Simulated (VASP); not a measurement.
A run of VASP 6.6.1 is set up as follows.

File INCAR:

```
  ALGO = Normal
  EDIFF = 1E-7
  ENCUT = 520
  GGA = PS
  ISIF = 2
  ISMEAR = 0
  LASPH = T
  LCHARG = F
  LREAL = F
  LWAVE = F
  NBANDS = 16
  NELM = 60
  PREC = Accurate
  SIGMA = 0.15
```

Contents of KPOINTS:

```
k-points
0
Gamma
  16 16 16
```

The input POSCAR:

```
CoSi2
1.0
    0.0000000000      2.6662149244      2.6662149244
    2.6562539720      0.0099609524      2.6562539720
    2.6562539720      2.6562539720      0.0099609524
Co Si
1 2
Direct
    0.0000000000      0.0000000000      0.0000000000
    0.2500000000      0.2500000000      0.2500000000
    0.7500000000      0.7500000000      0.7500000000
```

Potentials or basis: VASP PAW PBE potentials, release 64 (Co, Si).

Command:

```console
$ cat potpaw_PBE.64/Co/POTCAR potpaw_PBE.64/Si/POTCAR > POTCAR
$ mpirun -np 1 vasp_std > vasp.out
```

(1) Estimate the pressure.

(2) What does it give for the band gap on the k mesh?

(3) Estimate the largest force.

Answers

(1) 0.1 GPa.

(2) zero (an odd number of electrons rules out a gap without spin polarisation).

(3) 0.071 eV/Å.

Caveat: the cell differs from its parent crystal (strain +0.0075 x Voigt [0, 0, 0, 1, 0, 0]); the PAW data sets were made with another functional, which shifts forces and pressure a little; the run has no spin polarisation.

Cost: the PBEsol single point behind this (3 atoms in its input) took 3.6 min of wall time on one MPI rank of Intel Xeon Platinum 8488C (Sapphire Rapids). The host was shared, so the time is rough.
